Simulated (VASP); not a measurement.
# GaN in VASP: single point with PBE+D3(BJ)

Aim: the single point of GaN with PBE+D3(BJ).

All numbers are computed with VASP 6.6.1; they aren't measurements. Logs are shortened: lines on timing, memory, paths and dates and some standing lists are left out, and cuts for length are marked.

## (1) The cell of the first run

The cell holds a slab with vacuum, 4 atoms: a = 3.207 Å, b = 3.207 Å, c = 17.500 Å, α = 90.00°, β = 90.00°, γ = 120.00°.

## (2) Single point, PBE+D3(BJ) (layers slid over each other, then relaxed in part)

Input file INCAR:

```
SYSTEM = GaN
  PREC = Accurate
  ENCUT = 520
  EDIFF = 1E-6
  ISMEAR = 0
  SIGMA = 0.05
  LREAL = .FALSE.
  LASPH = .TRUE.
  NELM = 120
  ALGO = Normal
  ISIF = 2
  LWAVE = .FALSE.
  LCHARG = .FALSE.
  LDIPOL = .TRUE.
  IDIPOL = 3
  DIPOL = 0.5 0.5 0.348
  GGA = PE
  IVDW = 12
  NBANDS = 26
  GGA_COMPAT = .FALSE.
  NELMDL = -8
```

Input file KPOINTS:

```
Automatic mesh
0
G
  9 9 1
  0 0 0
```

Input file POSCAR:

```
GaN
1.0
    3.2065728721      0.0000000000      0.0000000000
   -1.6032864360      2.7769735663      0.0000000000
    0.0000000000      0.0000000000     17.5000000000
Ga N
2 2
Direct
    0.3333333333      0.6666666667      0.2571428571
    0.5000000000      1.3333333333      0.4389086113
    0.6666666667      0.3333333333      0.2561334715
    0.8333333333      1.0000000000      0.4406456652
```

Potentials or basis: VASP PAW PBE potentials, release 64 (Ga_d, N).

Launch:

```sh
> cat potpaw_PBE.64/Ga_d/POTCAR potpaw_PBE.64/N/POTCAR > POTCAR
> mpirun -np 1 vasp_std > vasp.out
```

OUTCAR:

```text
SYSTEM = GaN
   PREC = Accurate
   ENCUT = 520
   EDIFF = 1E-6
   ISMEAR = 0
   LREAL = .FALSE.
   LASPH = .TRUE.
   NELM = 120
   ISIF = 2
   GGA = PE
   IVDW = 12
   NELMDL = -8
 IVDW          = 12

 ion  position               nearest neighbor table
   1  0.333  0.667  0.257-   3 1.85   3 1.85   3 1.85
   2  0.500  0.333  0.439-   4 1.85   4 1.85   4 1.85
   3  0.667  0.333  0.256-   1 1.85   1 1.85   1 1.85
   4  0.833  0.000  0.441-   2 1.85   2 1.85   2 1.85

  LATTYP: Found a hexagonal cell.
 ALAT       =     3.2065728721
 C/A-ratio  =     5.4575400897

  Lattice vectors:

 A1 = (   3.2065728721,   0.0000000000,   0.0000000000)
 A2 = (  -1.6032864360,   2.7769735663,   0.0000000000)
 A3 = (   0.0000000000,   0.0000000000,  17.5000000000)

Analysis of symmetry for initial positions (statically):
=====================================================================
 Subroutine PRICEL returns:
 Original cell was already a primitive cell.

 Routine SETGRP: Setting up the symmetry group for a
 hexagonal supercell.

 Subroutine GETGRP returns: Found  1 space group operations
 (whereof  1 operations were pure point group operations)
 out of a pool of 24 trial point group operations.

The static configuration has the point symmetry C_1 .

Analysis of symmetry for dynamics (positions and initial velocities):
=====================================================================
 Subroutine PRICEL returns:
 Original cell was already a primitive cell.

 Routine SETGRP: Setting up the symmetry group for a
 hexagonal supercell.

 Subroutine GETGRP returns: Found  1 space group operations
 (whereof  1 operations were pure point group operations)
 out of a pool of 24 trial point group operations.

The dynamic configuration has the point symmetry C_1 .

 Subroutine INISYM returns: Found  1 space group operations
 (whereof  1 operations are pure point group operations),
 and found     1 'primitive' translations

----------------------------------------------------------------------------------------

                                     Primitive cell

  volume of cell :     155.8299

  direct lattice vectors                    reciprocal lattice vectors
     3.206572872  0.000000000  0.000000000     0.311859434  0.180052128  0.000000000
    -1.603286436  2.776973566  0.000000000     0.000000000  0.360104256  0.000000000
     0.000000000  0.000000000 17.500000000     0.000000000  0.000000000  0.057142857

  length of vectors
     3.206572872  3.206572872 17.500000000     0.360104256  0.360104256  0.057142857

  position of ions in fractional coordinates (direct lattice)
     0.333333333  0.666666667  0.257142857
     0.500000000  0.333333333  0.438908611
     0.666666667  0.333333333  0.256133472
     0.833333333  0.000000000  0.440645665

  ion indices of the primitive-cell ions
   primitive index   ion index
                 1           1
                 2           2
                 3           3
                 4           4

----------------------------------------------------------------------------------------

 KPOINTS: Automatic mesh

Automatic generation of k-mesh.
 Grid dimensions read from file:
 generate k-points for:    9    9    1

 Generating k-lattice:

  Cartesian coordinates                     Fractional coordinates (reciprocal lattice)
     0.034651048  0.020005792  0.000000000     0.111111111 -0.000000000  0.000000000
     0.000000000  0.040011584  0.000000000     0.000000000  0.111111111  0.000000000
     0.000000000  0.000000000  0.057142857     0.000000000  0.000000000  1.000000000

  Length of vectors
     0.040011584  0.040011584  0.057142857

  Shift w.r.t. Gamma in fractional coordinates (k-lattice)
     0.000000000  0.000000000  0.000000000

 Subroutine IBZKPT returns following result:
 ===========================================

 Found     41 irreducible k-points:

 Following reciprocal coordinates:
            Coordinates               Weight
  0.000000  0.000000  0.000000      1.000000
  0.111111  0.000000  0.000000      2.000000
  0.000000  0.111111  0.000000      2.000000
 -0.111111  0.111111  0.000000      2.000000
  0.222222  0.000000  0.000000      2.000000
  0.000000  0.222222  0.000000      2.000000
[... 16 lines left out ...]
  0.333333  0.111111  0.000000      2.000000
 -0.111111  0.444444  0.000000      2.000000
 [... further k-points ...]
   k-points           NKPTS =     41   k-points in BZ     NKDIM =     41   number of bands    NBANDS=     26
   number of dos      NEDOS =    301   number of ions     NIONS =      4
   total plane-waves  NPLWV =  80640
   dimension x,y,z NGX =    24 NGY =   24 NGZ =  140
   dimension x,y,z NGXF=    48 NGYF=   48 NGZF=  280
   ions per type =               2   2
   NGX,Y,Z   is equivalent  to a cutoff of  12.44, 12.44, 13.30 a.u.
   NGXF,Y,Z  is equivalent  to a cutoff of  24.89, 24.89, 26.60 a.u.
 SYSTEM =  GaN
   PREC   = accura    normal or accurate (medium, high low for compatibility)
   ISTART =      0    job   : 0-new  1-cont  2-samecut
   ICHARG =      2    charge: 1-file 2-atom 10-const
   ISPIN  =      1    spin polarized calculation?
   LNONCOLLINEAR =      F non collinear calculations
   LSORBIT =      F    spin-orbit coupling
   LASPH  =      T    aspherical Exc in radial PAW
   ENCUT  =  520.0 eV  38.22 Ry    6.18 a.u.   5.96  5.96 32.54*2*pi/ulx,y,z
   NELM   =    120;   NELMIN=  2; NELMDL= -8     # of ELM steps
   EDIFF  = 0.1E-05   stopping-criterion for ELM
   LREAL  =      F    real-space projection
   EDIFFG = 0.1E-04   stopping-criterion for IOM
   NSW    =      0    number of steps for IOM
   IBRION =     -1    ionic relax: 0-MD 1-quasi-New 2-CG
   NFREE  =      0    steps in history (QN), initial steepest desc. (CG)
   ISIF   =      2    stress and relaxation
   ISYM   =      2    0-nonsym 1-usesym 2-fastsym
   POTIM  = 0.5000    time-step for ionic-motion
   TEBEG  =    0.0;   TEEND  =   0.0 temperature during run
   PSTRESS=    0.0 pullay stress
   NELECT =      36.0000    total number of electrons
   NUPDOWN=      -1.0000    fix difference up-down
   EMIN   =  10.00;   EMAX   =-10.00  energy-range for DOS
   EFERMI =   0.00;   METHOD = LEGACY
   ISMEAR =     0;   SIGMA  =   0.05  broadening in eV -4-tet -1-fermi 0-gaus
   EFERMI_NEDOS =   21; number of points for ismear=-14 and -15
   IALGO  =     38    algorithm
   IMIX   =      4    mixing-type and parameters
     AMIX     =   0.40;   BMIX     =  1.00
     AMIX_MAG =   1.60;   BMIX_MAG =  1.00
  volume/ion in A,a.u.               =      38.96       262.90
  Fermi-wavevector in a.u.,A,eV,Ry     =   1.004520  1.898268 13.729107  1.009061
  Thomas-Fermi vector in A             =   2.137141
   LORBIT       =      0    0 simple, 1 ext, 2 COOP (PROOUT), +10 PAW based schemes
   GGA     = PE    functional components
   LHFCALC =     F    Hartree Fock is set to
   AEXX    =    0.0000 exact exchange contribution
   IVDW    =    12    specifies the selected vdW correction
   LEPSILON=     F    determine dielectric tensor
   LRPA    =     F    only Hartree local field effects (RPA)
 non-spin polarized calculation
 Gauss-broadening in eV      SIGMA  =   0.05
  energy-cutoff  :      520.00
  volume of cell :      155.83
 maximum number of plane-waves:      4254
   NGX = 11   NGY = 11   NGZ = 65

 dipolmoment           0.000000      0.000000     -0.000009 electrons x Angstroem

 number of electron      35.9999993 magnetization

 dipolmoment           0.000000      0.000000      0.016891 electrons x Angstroem

 Free energy of the ion-electron system (eV)
  ---------------------------------------------------
  ext. energy  EPLUGINS =         0.00000000
  ---------------------------------------------------
  free energy    TOTEN  =       -22.91658887 eV

  energy without entropy =      -22.91658887  energy(sigma->0) =      -22.91658887

 E-fermi :  -1.9681     XC(G=0):  -4.3900

 val. band max:       -2.2074144752   @ k =   0.3333   0.3333   0.0000
 cond. band min:      -0.4560116712   @ k =   0.0000   0.0000   0.0000
 fundamental gap:      1.7514028040
 Fermi energy:        -1.9681042011

 k-point     1 :       0.0000    0.0000    0.0000
  band No.  band energies     occupation
      1     -17.8036      2.00000
      2     -17.4916      2.00000
      3     -15.8581      2.00000
      4     -15.8573      2.00000
      5     -15.6145      2.00000
      6     -15.6129      2.00000
[... 18 lines left out ...]
     25       5.3038      0.00000
     26       7.4288      0.00000

 k-point     2 :       0.1111    0.0000    0.0000
  band No.  band energies     occupation
      1     -17.7098      2.00000
      2     -17.3998      2.00000
      3     -15.8639      2.00000
      4     -15.8229      2.00000
      5     -15.6283      2.00000
      6     -15.6166      2.00000
[... 18 lines left out ...]
     25       5.3100      0.00000
     26       7.5764      0.00000

 k-point     3 :       0.0000    0.1111    0.0000
  band No.  band energies     occupation
      1     -17.7096      2.00000
      2     -17.3998      2.00000
      3     -15.8634      2.00000
      4     -15.8234      2.00000
      5     -15.6292      2.00000
      6     -15.6158      2.00000
[... 18 lines left out ...]
     25       5.3375      0.00000
     26       7.4451      0.00000

 k-point     4 :      -0.1111    0.1111    0.0000
  band No.  band energies     occupation
      1     -17.7094      2.00000
      2     -17.3999      2.00000
      3     -15.8633      2.00000
      4     -15.8235      2.00000
      5     -15.6299      2.00000
      6     -15.6151      2.00000
[... 18 lines left out ...]
     25       5.3534      0.00000
     26       7.3435      0.00000

 k-point     5 :       0.2222    0.0000    0.0000
  band No.  band energies     occupation
      1     -17.4862      2.00000
      2     -17.1806      2.00000
      3     -15.8605      2.00000
      4     -15.7335      2.00000
      5     -15.6658      2.00000
      6     -15.6222      2.00000
[... 18 lines left out ...]
     25       5.5260      0.00000
     26       6.7158      0.00000

 k-point     6 :       0.0000    0.2222    0.0000
  band No.  band energies     occupation
      1     -17.4854      2.00000
      2     -17.1806      2.00000
      3     -15.8602      2.00000
      4     -15.7339      2.00000
      5     -15.6671      2.00000
      6     -15.6214      2.00000
[... 427 lines left out ...]
 k-point    21 :       0.1111    0.2222    0.0000
  band No.  band energies     occupation
      1     -17.3321      2.00000
      2     -17.0294      2.00000
      3     -15.8569      2.00000
      4     -15.6907      2.00000
      5     -15.6586      2.00000
      6     -15.6298      2.00000
[... 18 lines left out ...]
     25       6.0119      0.00000
     26       6.4314      0.00000

 k-point    22 :       0.3333   -0.1111    0.0000
  band No.  band energies     occupation
      1     -17.3323      2.00000
      2     -17.0298      2.00000
      3     -15.8568      2.00000
      4     -15.6906      2.00000
      5     -15.6587      2.00000
      6     -15.6292      2.00000
[... 18 lines left out ...]
     25       5.8983      0.00000
     26       6.5400      0.00000

 k-point    23 :       0.3333    0.1111    0.0000
  band No.  band energies     occupation
      1     -17.1791      2.00000
      2     -16.8783      2.00000
      3     -15.8197      2.00000
      4     -15.7206      2.00000
      5     -15.6383      2.00000
      6     -15.5778      2.00000
[... 18 lines left out ...]
     25       6.4084      0.00000
     26       7.2760      0.00000

 k-point    24 :      -0.1111    0.4444    0.0000
  band No.  band energies     occupation
      1     -17.1772      2.00000
      2     -16.8780      2.00000
      3     -15.8195      2.00000
      4     -15.7227      2.00000
      5     -15.6370      2.00000
      6     -15.5776      2.00000
[... 18 lines left out ...]
     25       6.4726      0.00000
     26       7.1107      0.00000

 [... further k-points ...]

------------------------ aborting loop because EDIFF is reached ----------------------------------------

 vacuum level on the upper side and lower side of the slab       (xc-potential included)        -0.015        -0.341

 Edisp (eV)   -0.55482

 E8    (eV) :    -0.2337

  FORCE on cell =-STRESS in cart. coord.  units (eV):
  Direction    XX          YY          ZZ          XY          YZ          ZX
  --------------------------------------------------------------------------------------
  -------------------------------------------------------------------------------------
  Total      -0.01524     0.08585    -0.03168    -0.25918    -0.18767     0.30079
  in kB      -0.15672     0.88272    -0.32576    -2.66483    -1.92958     3.09255
  external pressure =        0.13 kB  Pullay stress =        0.00 kB

 VOLUME and BASIS-vectors are now :
 -----------------------------------------------------------------------------
  energy-cutoff  :      520.00
  volume of cell :      155.83
      direct lattice vectors                 reciprocal lattice vectors
     3.206572872  0.000000000  0.000000000     0.311859434  0.180052128  0.000000000
    -1.603286436  2.776973566  0.000000000     0.000000000  0.360104256  0.000000000
     0.000000000  0.000000000 17.500000000     0.000000000  0.000000000  0.057142857

 POSITION                                       TOTAL-FORCE (eV/Angst)
 -----------------------------------------------------------------------------------
     -0.00000      1.85132      4.50000         0.034293      0.023375     -0.001052
      1.06886      0.92566      7.68090         0.071064     -0.002045      0.002396
      1.60329      0.92566      4.48234        -0.127906      0.034894      0.001269
      2.67214      0.00000      7.71130         0.022548     -0.056225     -0.002614
 -----------------------------------------------------------------------------------
    total drift:                                0.000005     -0.000024      0.000710

  FREE ENERGIE OF THE ION-ELECTRON SYSTEM (eV)
  ---------------------------------------------------
  free  energy   TOTEN  =       -23.4714136297 eV

  energy  without entropy=      -23.4714136297  energy(sigma->0) =      -23.47141363

 vacuum level on the upper side and lower side of the slab         3.069         2.736
```

Wall time 7 min (1 thread of Intel Xeon 8259CL, shared host); peak memory 0.34 GiB.

What came out:

```yaml
Free_energy: -23.4714 eV
Largest_force: 0.133 eV/Å
Band_gap_on_the_k_mesh: 1.75 eV (least direct gap 2.04 eV)
Dispersion_energy_per_atom: -0.139 eV
```

Forces in eV/Å, atoms in the order of the input:
```
Ga   0.034  0.023 -0.001
Ga   0.071 -0.002  0.002
N   -0.128  0.035  0.001
N    0.023 -0.056 -0.003
```

Levels at points of the mesh, in eV from the valence-band top:
```tsv
k point	band 16	band 17	band 18	band 19	band 20	band 21
(0.00, 0.00, 0.00)	-0.60	-0.31	-0.29	1.75	3.04	4.75
```

Caveat: the cell differs from its parent crystal (layers slid over each other, then relaxed in part).
